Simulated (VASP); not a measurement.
Runs of VASP 6.6.1 on MgSe. The structure is that of space group F-43m (No. 216), or close to it. The cells are those of the table. 

```csv
cell,smearing,gap on the mesh (eV),pressure (GPa)
"a = 4.193, b = 4.193, c = 4.240 Å, angles 59.6, 59.6, 60.1°, 2 atoms",gaussian 0.01 eV,2.49,-0.1
"a = 4.195, b = 4.195, c = 4.240 Å, angles 59.6, 59.6, 59.9°, 2 atoms",gaussian 0.02 eV,(a),-0.1
"a = 4.193, b = 4.193, c = 4.240 Å, angles 59.6, 59.6, 60.1°, 2 atoms",gaussian 0.02 eV,2.49,-0.1
"a = 4.199, b = 4.199, c = 4.240 Å, angles 59.7, 59.7, 59.8°, 2 atoms",gaussian 0.02 eV,2.47,-0.2
"a = 4.194, b = 4.194, c = 4.240 Å, angles 59.6, 59.6, 60.0°, 2 atoms",gaussian 0.02 eV,2.49,-0.1
```

Alike in all rows: task single point; level PBEsol; potentials or basis VASP PAW PBE potentials, release 64 (Mg, Se); no spin polarisation; k mesh 6 × 6 × 6; cutoff (eV) 600.

Task: Fill in the values left out.

Result: (a) 2.48.

Caveats: the PAW data sets were made with another functional, which shifts forces and pressure a little.

A k mesh can miss the band edges, and the runs leave out spin-orbit coupling on Se.

Time and hardware: 4 timed runs behind this (PBEsol single point; inputs of 2 atoms) needed 14 to 16 s of wall time each, on one MPI rank of Intel Xeon 6975P-C (Granite Rapids). Launch command: `mpirun -np 1 vasp_std > vasp.out`. The hosts were shared with other jobs, which can slow a run.
